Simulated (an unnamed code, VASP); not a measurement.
# Ge in VASP and in the unnamed code

```
Ge
1.0
     8.11784    0.00000    0.00000
    -2.02946    3.51513    0.00000
     0.00000    0.00000    6.68710
Ge
8
Direct
  0.33333 0.33333 0.06267
  0.83333 0.33333 0.06267
  0.16667 0.66667 0.56267
  0.66667 0.66667 0.56267
  0.33333 0.33333 0.43733
  0.83333 0.33333 0.43733
  0.16667 0.66667 0.93733
  0.66667 0.66667 0.93733
```

Alike in both runs: task single point; functional PBE; k mesh 4 × 8 × 6; occupations gaussian, width 0.1 eV; no spin polarisation.

|  | VASP | unnamed code |
| --- | --- | --- |
| version | VASP 6.6.1 | unnamed code |
| potentials or method | VASP PAW PBE potentials, release 64 (Ge_d) | scalar-relativistic, plane waves, PAW |
| plane-wave cutoff (eV) | 500 | 420 |
| valence electrons in the cell | 112 | 112 |

```tsv
	VASP	unnamed code	unnamed code less VASP
gap on the k mesh at the Fermi level (eV)	none	none	-
pressure (GPa)	0.0	0.1	+0.09
traceless stress, the component that is largest in VASP (GPa)	-0.06	-0.06	-0.002
rms of the force components (eV/Å)	0.004	0.003	-0.0006
```

Atom by atom the forces differ by 0.001 eV/Å (rms over components). A gap of «none» marks a metal or a gap that the smearing closes.

Run times:

|  | VASP | unnamed code |
| --- | --- | --- |
| wall time | not given | 18 s |
| run on | 1 core | 2 threads |
| processor | Intel Xeon 8259CL | Arm Neoverse V1 |
| launch command | `mpirun -np 1 vasp_std > vasp.out` | `dft run input.yaml --threads 2 --pin off --max-ram 5120MiB --backend cpu --events-out ev --progress --plain --runs-dir out` |

Each run was timed once on a shared host, so it is rough. A time includes anything else that the run computed. The unnamed code was a development build. These times show the scale of the cost.
